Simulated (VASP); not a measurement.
# Sb2Ru (Pnnm) in VASP: further runs

Sb2Ru is run at these levels: LDA; tasks: single point.

All numbers are computed with VASP 6.6.1; they aren't measurements. Logs are shortened: lines on timing, memory, paths and dates and some standing lists are left out, and cuts for length are marked.

## 1. The cell of the first run

Symmetry: Pnnm, No. 58, orthorhombic system. Conventional cell: a = 6.055 Å, b = 6.791 Å, c = 3.235 Å, α = 90.00°, β = 90.00°, γ = 90.00°. Within 3.5 Å of Sb (site symmetry m) lie 3 Ru at 2.67 to 2.69 Å and 3 Sb at 2.91 to 3.23 Å. Within 3.5 Å of Ru (site symmetry 2/m) lie 6 Sb at 2.67 to 2.69 Å and 2 Ru at 3.23 Å.

## 2. Single point, LDA

INCAR

```
PREC = Accurate ; ENCUT = 500
EDIFF = 1E-6 ; ISMEAR = -1
SIGMA = 0.1 ; LREAL = F
LASPH = T ; NELM = 120
ALGO = Normal ; ISIF = 2
LWAVE = F ; LCHARG = F
GGA = CA ; NBANDS = 33
GGA_COMPAT = F
```

KPOINTS

```
Automatic mesh
0
Gamma
  5 4 9
```

POSCAR

```
Sb2Ru
1.0
    6.0553755547      0.0000000000      0.0000000000
    0.0000000000      6.7909051760      0.0000000000
    0.0000000000      0.0000000000      3.2345395854
Sb Ru
4 2
Direct
    0.1812000000      0.3590000000      0.0000000000
    0.8188000000      0.6410000000      0.0000000000
    0.6812000000      0.1410000000      0.5000000000
    0.3188000000      0.8590000000      0.5000000000
    0.0000000000      0.0000000000      0.0000000000
    0.5000000000      0.5000000000      0.5000000000
```

Potentials or basis: VASP PAW LDA potentials, release 64 (Sb, Ru_pv).

On the command line:

```console
$ cat potpaw_LDA.64/Sb/POTCAR potpaw_LDA.64/Ru_pv/POTCAR > POTCAR
$ mpirun -np 1 vasp_std > vasp.out
```

OUTCAR:

```text
PREC = Accurate
   ENCUT = 500
   EDIFF = 1E-6
   ISMEAR = -1
   LREAL = F
   LASPH = T
   NELM = 120
   ISIF = 2
   GGA = CA

 ion  position               nearest neighbor table
   1  0.181  0.359  0.000-   5 2.67   6 2.69   6 2.69   2 2.91   3 3.74   3 3.74   3 3.74   3 3.74

   2  0.819  0.641  0.000-   5 2.67   6 2.69   6 2.69   1 2.91   4 3.74   4 3.74   4 3.74   4 3.74

   3  0.681  0.141  0.500-   6 2.67   5 2.69   5 2.69   4 2.91   1 3.74   1 3.74   1 3.74   1 3.74

   4  0.319  0.859  0.500-   6 2.67   5 2.69   5 2.69   3 2.91   2 3.74   2 3.74   2 3.74   2 3.74

   5  0.000  0.000  0.000-   1 2.67   2 2.67   3 2.69   4 2.69   3 2.69   4 2.69
   6  0.500  0.500  0.500-   3 2.67   4 2.67   1 2.69   2 2.69   1 2.69   2 2.69

  LATTYP: Found a simple orthorhombic cell.
 ALAT       =     3.2345395854
 B/A-ratio  =     1.8720981441
 C/A-ratio  =     2.0994966970

  Lattice vectors:

 A1 = (   0.0000000000,   0.0000000000,   3.2345395854)
 A2 = (   6.0553755547,   0.0000000000,   0.0000000000)
 A3 = (   0.0000000000,   6.7909051760,   0.0000000000)

Analysis of symmetry for initial positions (statically):
=====================================================================
 Subroutine PRICEL returns:
 Original cell was already a primitive cell.

 Routine SETGRP: Setting up the symmetry group for a
 simple orthorhombic supercell.

 Subroutine GETGRP returns: Found  8 space group operations
 (whereof  4 operations were pure point group operations)
 out of a pool of  8 trial point group operations.

The static configuration has the point symmetry C_2h.
 The point group associated with its full space group is D_2h.

Analysis of symmetry for dynamics (positions and initial velocities):
=====================================================================
 Subroutine PRICEL returns:
 Original cell was already a primitive cell.

 Routine SETGRP: Setting up the symmetry group for a
 simple orthorhombic supercell.

 Subroutine GETGRP returns: Found  8 space group operations
 (whereof  4 operations were pure point group operations)
 out of a pool of  8 trial point group operations.

The dynamic configuration has the point symmetry C_2h.
 The point group associated with its full space group is D_2h.

 Subroutine INISYM returns: Found  8 space group operations
 (whereof  4 operations are pure point group operations),
 and found     1 'primitive' translations

----------------------------------------------------------------------------------------

                                     Primitive cell

  volume of cell :     133.0091

  direct lattice vectors                    reciprocal lattice vectors
     6.055375555  0.000000000  0.000000000     0.165142524  0.000000000  0.000000000
     0.000000000  6.790905176  0.000000000     0.000000000  0.147255774  0.000000000
     0.000000000  0.000000000  3.234539585     0.000000000  0.000000000  0.309163012

  length of vectors
     6.055375555  6.790905176  3.234539585     0.165142524  0.147255774  0.309163012

  position of ions in fractional coordinates (direct lattice)
     0.181200000  0.359000000  0.000000000
     0.818800000  0.641000000  0.000000000
     0.681200000  0.141000000  0.500000000
     0.318800000  0.859000000  0.500000000
     0.000000000  0.000000000  0.000000000
     0.500000000  0.500000000  0.500000000

  ion indices of the primitive-cell ions
   primitive index   ion index
                 1           1
                 2           2
                 3           3
                 4           4
                 5           5
                 6           6

----------------------------------------------------------------------------------------

 KPOINTS: Automatic mesh

Automatic generation of k-mesh.
 Grid dimensions read from file:
 generate k-points for:    5    4    9

 Generating k-lattice:

  Cartesian coordinates                     Fractional coordinates (reciprocal lattice)
     0.033028505  0.000000000  0.000000000     0.200000000  0.000000000  0.000000000
     0.000000000  0.036813944  0.000000000     0.000000000  0.250000000  0.000000000
     0.000000000  0.000000000  0.034351446     0.000000000  0.000000000  0.111111111

  Length of vectors
     0.033028505  0.036813944  0.034351446

  Shift w.r.t. Gamma in fractional coordinates (k-lattice)
     0.000000000  0.000000000  0.000000000

 Subroutine IBZKPT returns following result:
 ===========================================

 Found     45 irreducible k-points:

 Following reciprocal coordinates:
            Coordinates               Weight
  0.000000  0.000000  0.000000      1.000000
  0.200000  0.000000  0.000000      2.000000
  0.400000  0.000000  0.000000      2.000000
  0.000000  0.250000  0.000000      2.000000
  0.200000  0.250000  0.000000      4.000000
  0.400000  0.250000  0.000000      4.000000
[... 16 lines left out ...]
  0.200000  0.250000  0.222222      8.000000
  0.400000  0.250000  0.222222      8.000000
 [... further k-points ...]
   k-points           NKPTS =     45   k-points in BZ     NKDIM =     45   number of bands    NBANDS=     33
   number of dos      NEDOS =    301   number of ions     NIONS =      6
   total plane-waves  NPLWV =  57600
   dimension x,y,z NGX =    48 NGY =   50 NGZ =   24
   dimension x,y,z NGXF=    96 NGYF=  100 NGZF=   48
   ions per type =               4   2
   NGX,Y,Z   is equivalent  to a cutoff of  13.18, 12.24, 12.34 a.u.
   NGXF,Y,Z  is equivalent  to a cutoff of  26.36, 24.48, 24.67 a.u.
 SYSTEM =  unknown system
   PREC   = accura    normal or accurate (medium, high low for compatibility)
   ISTART =      0    job   : 0-new  1-cont  2-samecut
   ICHARG =      2    charge: 1-file 2-atom 10-const
   ISPIN  =      1    spin polarized calculation?
   LNONCOLLINEAR =      F non collinear calculations
   LSORBIT =      F    spin-orbit coupling
   LASPH  =      T    aspherical Exc in radial PAW
   ENCUT  =  500.0 eV  36.75 Ry    6.06 a.u.  11.04 12.38  5.90*2*pi/ulx,y,z
   NELM   =    120;   NELMIN=  2; NELMDL= -5     # of ELM steps
   EDIFF  = 0.1E-05   stopping-criterion for ELM
   LREAL  =      F    real-space projection
   EDIFFG = 0.1E-04   stopping-criterion for IOM
   NSW    =      0    number of steps for IOM
   IBRION =     -1    ionic relax: 0-MD 1-quasi-New 2-CG
   NFREE  =      0    steps in history (QN), initial steepest desc. (CG)
   ISIF   =      2    stress and relaxation
   ISYM   =      2    0-nonsym 1-usesym 2-fastsym
   POTIM  = 0.5000    time-step for ionic-motion
   TEBEG  =    0.0;   TEEND  =   0.0 temperature during run
   PSTRESS=    0.0 pullay stress
   NELECT =      48.0000    total number of electrons
   NUPDOWN=      -1.0000    fix difference up-down
   EMIN   =  10.00;   EMAX   =-10.00  energy-range for DOS
   EFERMI =   0.00;   METHOD = LEGACY
   ISMEAR =    -1;   SIGMA  =   0.10  broadening in eV -4-tet -1-fermi 0-gaus
   EFERMI_NEDOS =   21; number of points for ismear=-14 and -15
   IALGO  =     38    algorithm
   IMIX   =      4    mixing-type and parameters
     AMIX     =   0.40;   BMIX     =  1.00
     AMIX_MAG =   1.60;   BMIX_MAG =  1.00
  volume/ion in A,a.u.               =      22.17       149.60
  Fermi-wavevector in a.u.,A,eV,Ry     =   1.165543  2.202556 18.483374  1.358490
  Thomas-Fermi vector in A             =   2.302067
   LORBIT       =      0    0 simple, 1 ext, 2 COOP (PROOUT), +10 PAW based schemes
   GGA     = CA    functional components
   LHFCALC =     F    Hartree Fock is set to
   AEXX    =    0.0000 exact exchange contribution
   IVDW    =     0    specifies the selected vdW correction
   LEPSILON=     F    determine dielectric tensor
   LRPA    =     F    only Hartree local field effects (RPA)
 non-spin polarized calculation
  energy-cutoff  :      500.00
  volume of cell :      133.01
 maximum number of plane-waves:      3404
 NGX is ok and might be reduce to    48

 number of electron      48.0000007 magnetization

 Free energy of the ion-electron system (eV)
  ---------------------------------------------------
  ext. energy  EPLUGINS =         0.00000000
  ---------------------------------------------------
  free energy    TOTEN  =       -42.00707528 eV

  energy without entropy =      -41.97259639  energy(sigma->0) =      -41.98983584

 E-fermi :   8.8260     XC(G=0): -11.1896

 val. band max:        8.6527027979   @ k =   0.4000   0.5000   0.4444
 cond. band min:       8.8886653021   @ k =   0.0000   0.0000   0.3333
 fundamental gap:      0.2359625041
 Fermi energy:         8.8259564094

 k-point     1 :       0.0000    0.0000    0.0000
  band No.  band energies     occupation
      1     -33.2399      2.00000
      2     -33.2385      2.00000
      3     -33.2064      2.00000
      4     -33.2055      2.00000
      5     -32.9788      2.00000
      6     -32.9763      2.00000
[... 25 lines left out ...]
     32      15.0112      0.00000
     33      15.2774      0.00000

 k-point     2 :       0.2000    0.0000    0.0000
  band No.  band energies     occupation
      1     -33.2398      2.00000
      2     -33.2387      2.00000
      3     -33.2063      2.00000
      4     -33.2055      2.00000
      5     -32.9785      2.00000
      6     -32.9766      2.00000
[... 25 lines left out ...]
     32      14.6306      0.00000
     33      14.8506      0.00000

 k-point     3 :       0.4000    0.0000    0.0000
  band No.  band energies     occupation
      1     -33.2395      2.00000
      2     -33.2390      2.00000
      3     -33.2060      2.00000
      4     -33.2058      2.00000
      5     -32.9779      2.00000
      6     -32.9772      2.00000
[... 25 lines left out ...]
     32      14.4054      0.00000
     33      14.4696      0.00000

 k-point     4 :       0.0000    0.2500    0.0000
  band No.  band energies     occupation
      1     -33.2397      2.00000
      2     -33.2387      2.00000
      3     -33.2062      2.00000
      4     -33.2056      2.00000
      5     -32.9784      2.00000
      6     -32.9767      2.00000
[... 25 lines left out ...]
     32      15.1772      0.00000
     33      16.2207      0.00000

 k-point     5 :       0.2000    0.2500    0.0000
  band No.  band energies     occupation
      1     -33.2396      2.00000
      2     -33.2388      2.00000
      3     -33.2062      2.00000
      4     -33.2056      2.00000
      5     -32.9782      2.00000
      6     -32.9769      2.00000
[... 604 lines left out ...]
 k-point    22 :       0.0000    0.2500    0.2222
  band No.  band energies     occupation
      1     -33.2418      2.00000
      2     -33.2413      2.00000
      3     -33.2347      2.00000
      4     -33.2339      2.00000
      5     -32.9751      2.00000
      6     -32.9738      2.00000
[... 25 lines left out ...]
     32      13.1362      0.00000
     33      14.8583      0.00000

 k-point    23 :       0.2000    0.2500    0.2222
  band No.  band energies     occupation
      1     -33.2417      2.00000
      2     -33.2413      2.00000
      3     -33.2346      2.00000
      4     -33.2340      2.00000
      5     -32.9750      2.00000
      6     -32.9739      2.00000
[... 25 lines left out ...]
     32      13.4115      0.00000
     33      15.0799      0.00000

 k-point    24 :       0.4000    0.2500    0.2222
  band No.  band energies     occupation
      1     -33.2416      2.00000
      2     -33.2415      2.00000
      3     -33.2344      2.00000
      4     -33.2342      2.00000
      5     -32.9746      2.00000
      6     -32.9742      2.00000
[... 25 lines left out ...]
     32      13.1925      0.00000
     33      14.5447      0.00000

 [... further k-points ...]

------------------------ aborting loop because EDIFF is reached ----------------------------------------

  FORCE on cell =-STRESS in cart. coord.  units (eV):
  Direction    XX          YY          ZZ          XY          YZ          ZX
  --------------------------------------------------------------------------------------
  -------------------------------------------------------------------------------------
  Total       -7.5694791     -7.6568919     -5.9940921     -0.0000000      0.0000000      0.0000000
  in kB      -91.1791117    -92.2320531    -72.2025900     -0.0000000      0.0000000      0.0000000
  external PRESSURE =     -85.2045850 kB  Pullay stress =       0.0000000 kB

 VOLUME and BASIS-vectors are now :
 -----------------------------------------------------------------------------
  energy-cutoff  :      500.00
  volume of cell :      133.01
      direct lattice vectors                 reciprocal lattice vectors
     6.055375555  0.000000000  0.000000000     0.165142524  0.000000000  0.000000000
     0.000000000  6.790905176  0.000000000     0.000000000  0.147255774  0.000000000
     0.000000000  0.000000000  3.234539585     0.000000000  0.000000000  0.309163012

 POSITION                                       TOTAL-FORCE (eV/Angst)
 -----------------------------------------------------------------------------------
      1.09723      2.43793      0.00000         0.285729     -0.113232     -0.000000
      4.95814      4.35297      0.00000        -0.285729      0.113232      0.000000
      4.12492      0.95752      1.61727         0.285729      0.113232     -0.000000
      1.93045      5.83339      1.61727        -0.285729     -0.113232      0.000000
      0.00000      0.00000      0.00000         0.000000     -0.000000      0.000000
      3.02769      3.39545      1.61727         0.000000     -0.000000      0.000000
 -----------------------------------------------------------------------------------
    total drift:                                0.000000     -0.000000     -0.000000

  FREE ENERGIE OF THE ION-ELECTRON SYSTEM (eV)
  ---------------------------------------------------
  free  energy   TOTEN  =       -42.0070752802 eV

  energy  without entropy=      -41.9725963918  energy(sigma->0) =      -41.98983584
```

It took 2.1 min on 1 thread of Intel Xeon 8481C, shared host; peak memory 0.29 GiB.

What came out:

- Free energy: -42.0071 eV
- Pressure: -8.5 GPa
- Largest force: 0.307 eV/Å
- Band gap on the k mesh: 0.24 eV (least direct gap 0.57 eV)

Forces in eV/Å, atoms in the order of the input:
```
Sb   0.286 -0.113  0.000
Sb  -0.286  0.113  0.000
Sb   0.286  0.113  0.000
Sb  -0.286 -0.113  0.000
Ru   0.000  0.000  0.000
Ru   0.000  0.000  0.000
```

Caveat: the cell stands under tension; spin-orbit coupling is left out, which moves the levels of the heavy elements.

[end of part 1 of 2]
